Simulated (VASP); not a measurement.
# Zr3Ti (I4/mmm) in VASP: further runs, part 2 of 2

VASP 6.6.1.

**3. Relaxation of cell and atoms, PBE**

This run uses another cell than the first one, of 15.88 Å³/atom.

INCAR reads:

```
SYSTEM = Zr3Ti
ALGO = Normal
EDIFF = 1E-6
EDIFFG = -0.04
ENCUT = 600
GGA = PE
IBRION = 2
ISIF = 3
ISMEAR = 0
LASPH = .True.
LCHARG = .False.
LREAL = .False.
LWAVE = .False.
NELM = 80
NSW = 90
PREC = Accurate
SIGMA = 0.1
```

KPOINTS reads:

```
k-points
0
Gamma
  6 6 6
  0 0 0
```

POSCAR reads:

```
Zr3Ti
1.0
   -1.9229521251      1.9229521251      4.2954255263
    1.9229521251     -1.9229521251      4.2954255263
    1.9229521251      1.9229521251     -4.2954255263
Zr Ti
3 1
Direct
    0.5000000000      0.5000000000      0.0000000000
    0.2500000000      0.7500000000      0.5000000000
    0.7500000000      0.2500000000      0.5000000000
    0.0000000000      0.0000000000      0.0000000000
```

Potentials or basis: VASP PAW PBE potentials, release 64 (Zr_sv, Ti_sv).

Launch:

```sh
> cat potpaw_PBE.64/Zr_sv/POTCAR potpaw_PBE.64/Ti_sv/POTCAR > POTCAR
> mpirun -np 1 vasp_std > vasp.out
```

OUTCAR:

```text
SYSTEM = Zr3Ti
   EDIFF = 1E-6
   EDIFFG = -0.04
   ENCUT = 600
   GGA = PE
   IBRION = 2
   ISIF = 3
   ISMEAR = 0
   LASPH = .True.
   LREAL = .False.
   NELM = 80
   NSW = 90
   PREC = Accurate

 ion  position               nearest neighbor table
   1  0.500  0.500  0.000-   4 2.72   4 2.72   4 2.72   4 2.72   3 2.88   2 2.88   3 2.88   3 2.88
                             2 2.88   2 2.88   3 2.88   2 2.88
   2  0.250  0.750  0.500-   3 2.72   3 2.72   3 2.72   3 2.72   4 2.88   1 2.88   4 2.88   1 2.88
                             4 2.88   4 2.88   1 2.88   1 2.88
   3  0.750  0.250  0.500-   2 2.72   2 2.72   2 2.72   2 2.72   4 2.88   1 2.88   4 2.88   4 2.88
                             1 2.88   1 2.88   4 2.88   1 2.88
   4  0.000  0.000  0.000-   1 2.72   1 2.72   1 2.72   1 2.72   3 2.88   2 2.88   3 2.88   2 2.88
                             3 2.88   3 2.88   2 2.88   2 2.88

  LATTYP: Found a body centered tetragonal cell.
 ALAT       =     3.8459042502
 C/A-ratio  =     2.2337662338

  Lattice vectors:

 A1 = (  -1.9229521251,   1.9229521251,   4.2954255263)
 A2 = (   1.9229521251,  -1.9229521251,   4.2954255263)
 A3 = (   1.9229521251,   1.9229521251,  -4.2954255263)

Analysis of symmetry for initial positions (statically):
=====================================================================
 Subroutine PRICEL returns:
 Original cell was already a primitive cell.

 Routine SETGRP: Setting up the symmetry group for a
 body centered tetragonal supercell.

 Subroutine GETGRP returns: Found 16 space group operations
 (whereof 16 operations were pure point group operations)
[... 145 lines left out ...]
   GGA     = PE    functional components
   LHFCALC =     F    Hartree Fock is set to
   AEXX    =    0.0000 exact exchange contribution
   IVDW    =     0    specifies the selected vdW correction
   LEPSILON=     F    determine dielectric tensor
   LRPA    =     F    only Hartree local field effects (RPA)
 conjugate gradient relaxation of ions
 non-spin polarized calculation
 Gauss-broadening in eV      SIGMA  =   0.10
  energy-cutoff  :      600.00
  volume of cell :       63.53
 maximum number of plane-waves:      2142
 NGX is ok and might be reduce to    42

--------------------------------------- Ionic step        1  -------------------------------------------

 number of electron      48.0000000 magnetization

 Free energy of the ion-electron system (eV)
  ---------------------------------------------------
  ext. energy  EPLUGINS =         0.00000000
  ---------------------------------------------------
  free energy    TOTEN  =       -30.24404165 eV

  energy without entropy =      -30.22004646  energy(sigma->0) =      -30.23204405

 E-fermi :  12.6393     XC(G=0): -12.7047

 val. band max:       12.6221388602   @ k =   0.3333   0.1667   0.0000
 cond. band min:      12.6543962304   @ k =   0.5000   0.5000   0.3333
 fundamental gap:      0.0322573703
 Fermi energy:        12.6393421690
[... 1800 lines left out ...]
--------------------------------------- Ionic step        9  -------------------------------------------

 number of electron      48.0000000 magnetization

 Free energy of the ion-electron system (eV)
  ---------------------------------------------------
  ext. energy  EPLUGINS =         0.00000000
  ---------------------------------------------------
  free energy    TOTEN  =       -33.12366275 eV

  energy without entropy =      -33.09629738  energy(sigma->0) =      -33.10998007

 E-fermi :   8.7658     XC(G=0): -11.1803

 val. band max:        8.7550945606   @ k =   0.5000   0.5000   0.1667
 cond. band min:       8.7796628469   @ k =   0.5000   0.1667   0.0000
 fundamental gap:      0.0245682862
 Fermi energy:         8.7658376281
[... 775 lines left out ...]
  FREE ENERGIE OF THE ION-ELECTRON SYSTEM (eV)
  ---------------------------------------------------
  free  energy   TOTEN  =       -33.1236627546 eV

  energy  without entropy=      -33.0962973801  energy(sigma->0) =      -33.10998007

 reached required accuracy - stopping structural energy minimisation
```

OSZICAR:

```text
N       E                     dE             d eps       ncg     rms          rms(c)
DAV:   1     0.681982912671E+03    0.68198E+03   -0.27298E+04  1680   0.211E+03
DAV:   2     0.433228528836E+02   -0.63866E+03   -0.62592E+03  1884   0.601E+02
DAV:   3    -0.259551787830E+02   -0.69278E+02   -0.65965E+02  2848   0.158E+02
[... 120 lines left out ...]
DAV:   4    -0.331239292218E+02    0.93571E-03   -0.15377E-02  2280   0.589E-01    0.155E-01
DAV:   5    -0.331236539123E+02    0.27531E-03   -0.22435E-03  2272   0.229E-01    0.530E-02
DAV:   6    -0.331236652678E+02   -0.11355E-04   -0.18171E-04  2156   0.109E-01    0.222E-02
DAV:   7    -0.331236625181E+02    0.27497E-05   -0.32637E-05  2084   0.453E-02    0.442E-03
DAV:   8    -0.331236627546E+02   -0.23650E-06   -0.21944E-06  1584   0.104E-02
   9 F= -.33123663E+02 E0= -.33109980E+02  d E =-.940311E-01
```

It took 32 min on 1 thread of Intel Xeon 8259CL, shared host; peak memory 0.31 GiB.

What came out:

```yaml
Free_energy: -33.1237 eV
Relaxed_volume: 21.73 Å³/atom
Relaxed_cell: a = 5.433 Å, b = 5.433 Å, c = 5.433 Å, α = 131.95°, β = 131.95°, γ = 70.31°
Space_group_after_relaxing_to_0.1_Å: I4/mmm (No. 139)
Energy_gained_by_relaxing: 719.9 meV/atom
Ionic_steps: 9
Pressure_after_relaxing: 0.0 GPa
Band_gap_on_the_k_mesh: zero (bands 24 and 25 overlap by 1.04 eV)
```

Stress tensor (GPa, compression positive):
```
-0.01  0.00  0.00
 0.00 -0.01  0.00
 0.00  0.00  0.08
```

Step by step:
```tsv
step	energy change (eV)	largest force (eV/Å)	pressure (GPa)	volume (Å³)
1	0.0000	0.0000	47.61	63.53
2	-0.8115	0.0000	-16.72	117.56
3	-2.7837	0.0000	-0.91	88.01
4	-2.7860	0.0000	-0.19	87.33
5	-2.7856	0.0000	0.36	86.80
6	-2.8128	0.0000	0.28	86.88
7	-2.8761	0.0000	0.03	86.95
8	-2.8772	0.0000	0.03	86.89
9	-2.8796	0.0000	0.02	86.92
```

Final structure:
```xyz
4
Lattice="-2.2118 2.2118 4.4418 2.2118 -2.2118 4.4418 2.2118 2.2118 -4.4418" Properties=species:S:1:pos:R:3 pbc="T T T"
Zr    0.0000    0.0000    4.4418
Zr    2.2118    0.0000    2.2209
Zr    0.0000    2.2118    2.2209
Ti    0.0000    0.0000    0.0000
```

Levels at points of the mesh, in eV from the Fermi level:
```
           k point  band 22  band 23  band 24  band 25  band 26  band 27
(0.00, 0.00, 0.00)    -0.54    -0.54    -0.22    -0.22     0.87     0.93
(0.50, 0.00, 0.00)    -0.84    -0.71    -0.52    -0.43    -0.18     0.52
(0.50, 0.50, 0.00)    -0.26    -0.18    -0.10     0.66     0.74     0.83
(0.50, 0.50, 0.50)    -2.05    -0.95    -0.71     1.00     1.36     1.92
```

Caveat: the volume moved by over 15 % at a fixed basis, so the end points are rough.

The gap in the log of VASP goes by the Fermi energy; the results here count the filled bands.